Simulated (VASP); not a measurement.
Ta (an interface model): single point with PBE

Ta (an interface model):

```
Ta
1.0
     4.69369    0.00000    0.00000
     0.00000    5.50384    0.00000
     0.00000    0.00000   16.05292
Ta
20
Direct
  0.00000 0.00148 0.01519
  0.50000 0.69828 0.04756
  0.00000 0.45725 0.11158
  0.50000 0.16444 0.14888
  0.00000 0.91059 0.20153
  0.50000 0.63405 0.24640
  0.00000 0.36595 0.29768
  0.50000 0.08941 0.34255
  0.00000 0.83556 0.39520
  0.50000 0.54275 0.43250
  0.00000 0.30172 0.49652
  0.50000 0.99852 0.52889
  0.50000 0.50525 0.61150
  0.00000 0.81835 0.63996
  0.50000 0.06380 0.70821
  0.00000 0.38019 0.74151
  0.50000 0.61981 0.80257
  0.00000 0.93620 0.83587
  0.50000 0.18165 0.90412
  0.00000 0.49475 0.93258
```

| Item | Value |
| --- | --- |
| Program | VASP 6.6.1 |
| Task | single point |
| Functional | PBE |
| Potentials or basis | VASP PAW PBE potentials, release 64 (Ta_pv) |
| Cutoff | 400 eV |
| k mesh | 5 × 5 × 3 |
| Occupations | methfessel-paxton, width 0.1 eV |
| Spin | no spin polarisation |

- Pressure: -14.0 GPa
- Largest force: 0.077 eV/Å
- Band gap on the k mesh: zero (bands 110 and 111 overlap by 0.28 eV)

Forces on the atoms (eV/Å):
```
Ta   0.000 -0.014  0.004
Ta   0.000 -0.008 -0.046
Ta   0.000  0.032  0.018
Ta   0.000 -0.019 -0.036
Ta   0.000  0.000  0.001
Ta   0.000  0.043  0.013
Ta   0.000 -0.043 -0.013
Ta   0.000  0.000 -0.001
Ta   0.000  0.019  0.036
Ta   0.000 -0.032 -0.018
Ta   0.000  0.008  0.046
Ta   0.000  0.014 -0.004
Ta   0.000  0.013 -0.035
Ta   0.000  0.066 -0.041
Ta   0.000 -0.024  0.042
Ta   0.000  0.009  0.007
Ta   0.000 -0.009 -0.007
Ta   0.000  0.024 -0.042
Ta   0.000 -0.066  0.041
Ta   0.000 -0.013  0.035
```

Stress tensor (GPa, compression positive):
```
-11.53   0.00   0.00
  0.00 -12.91  -0.75
  0.00  -0.75 -17.62
```

Levels at points of the mesh, in eV from the Fermi level:
```csv
k point,band 106,band 107,band 108,band 109,band 110,band 111,band 112,band 113,band 114,band 115
"(0.00, 0.00, 0.00)",-0.29,-0.24,-0.20,-0.17,-0.06,0.01,0.14,0.36,0.38,0.40
```

Wall time 15 min on 1 thread of Intel(R) Xeon(R) 6975P-C (Granite Rapids) (shared host), peak memory 0.67 GiB.

Caveat: spin-orbit coupling is left out, which moves the levels of the heavy elements.
